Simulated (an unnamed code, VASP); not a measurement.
# One calculation of ZrTlF6, two programs

The input INCAR:

```
SYSTEM = ZrTlF6
PREC = Accurate
ENCUT = 1350
EDIFF = 1E-6
ISMEAR = 0
SIGMA = 0.1
LREAL = .False.
LASPH = .True.
NELM = 200
ALGO = Normal
ISIF = 2
LWAVE = .False.
LCHARG = .False.
ISPIN = 2
MAGMOM = 1 0 0 0 0 0 0 0
LORBIT = 11
LMAXMIX = 4
GGA = PE
NBANDS = 48
GGA_COMPAT = .False.
```

File KPOINTS:

```
regular mesh
0
Gamma
  4 4 4
  0 0 0
```

POSCAR

```
ZrTlF6
1.0
    0.0000000000      4.4461967000      4.4461967000
    4.4461967000      0.0000000000      4.4461967000
    4.4461967000      4.4461967000      0.0000000000
Zr Tl F
1 1 6
Direct
    0.0000000000      0.0000000000      0.0000000000
    0.5000000000      0.5000000000      0.5000000000
    0.7722940000      0.2277060000      0.2277060000
    0.2277060000      0.7722940000      0.7722940000
    0.2277060000      0.7722940000      0.2277060000
    0.7722940000      0.2277060000      0.7722940000
    0.2277060000      0.2277060000      0.7722940000
    0.7722940000      0.7722940000      0.2277060000
```

Input for the unnamed code:

```yaml
crystal:
  lattice:
    - [0.0, 4.4461967, 4.4461967]
    - [4.4461967, 0.0, 4.4461967]
    - [4.4461967, 4.4461967, 0.0]
  atoms:
    - { symbol: Zr, position: [0.0, 0.0, 0.0], spin: 1.0 }
    - { symbol: Tl, position: [0.5, 0.5, 0.5] }
    - { symbol: F, position: [0.772294, 0.227706, 0.227706] }
    - { symbol: F, position: [0.227706, 0.772294, 0.772294] }
    - { symbol: F, position: [0.227706, 0.772294, 0.227706] }
    - { symbol: F, position: [0.772294, 0.227706, 0.772294] }
    - { symbol: F, position: [0.227706, 0.227706, 0.772294] }
    - { symbol: F, position: [0.772294, 0.772294, 0.227706] }
basis:
  ecutwfc: 420
kpoints:
  mp_grid: { grid: [4, 4, 4] }
hamiltonian:
  xc: pbe
scf:
  occupations: { method: gaussian, width: 0.1 }
  lower_state_search: "off"
output:
  forces: true
  stress: true
  eigenvalues: true
  populations: true
magnetization:
  spin_polarized: true
```

Alike in both runs: task single point; functional PBE; k mesh 4 × 4 × 4; occupations gaussian, width 0.1 eV; collinear spin.

|  | VASP | unnamed code |
| --- | --- | --- |
| version | VASP 6.6.1 | unnamed code |
| potentials or method | VASP PAW PBE potentials, release 64 (Zr_sv, Tl_d, F_h) | scalar-relativistic, plane waves, PAW |
| plane-wave cutoff (eV) | 1350 | 420 |
| valence electrons in the cell | 67 | 67 |

|  | VASP | unnamed code | unnamed code less VASP |
| --- | --- | --- | --- |
| gap on the k mesh at the Fermi level (eV) | none | none | - |
| pressure (GPa) | -0.1 | 0.0 | +0.16 |
| rms of the force components (eV/Å) | 0.020 | 0.000 | -0.0202 |
| net moment per atom (μB) | 0.00 | 0.00 | 0.000 |

Atom by atom the forces differ by 0.020 eV/Å (rms over components). A gap of «none» marks a metal or a gap that the smearing closes. The unnamed code's warnings: seeded moment not kept.

Spin-orbit coupling is off throughout.

Time and hardware:

|  | unnamed code | VASP |
| --- | --- | --- |
| wall time | 3.6 s | not given |
| run on | 4 threads | 1 core |
| processor | Arm Neoverse V2 | AMD EPYC 9R45 (Zen 5) |
| launch command | `dft run input.yaml --threads 4 --pin off --max-ram 8192MiB --backend cpu --events-out ev --progress --plain --runs-dir out` | `mpirun -np 1 vasp_std > vasp.out` |

Each time is that of a single run on a host shared with other jobs, which can slow it. A run may also have computed things that aren't shown. The unnamed code was a development build. These times show the scale of the cost.
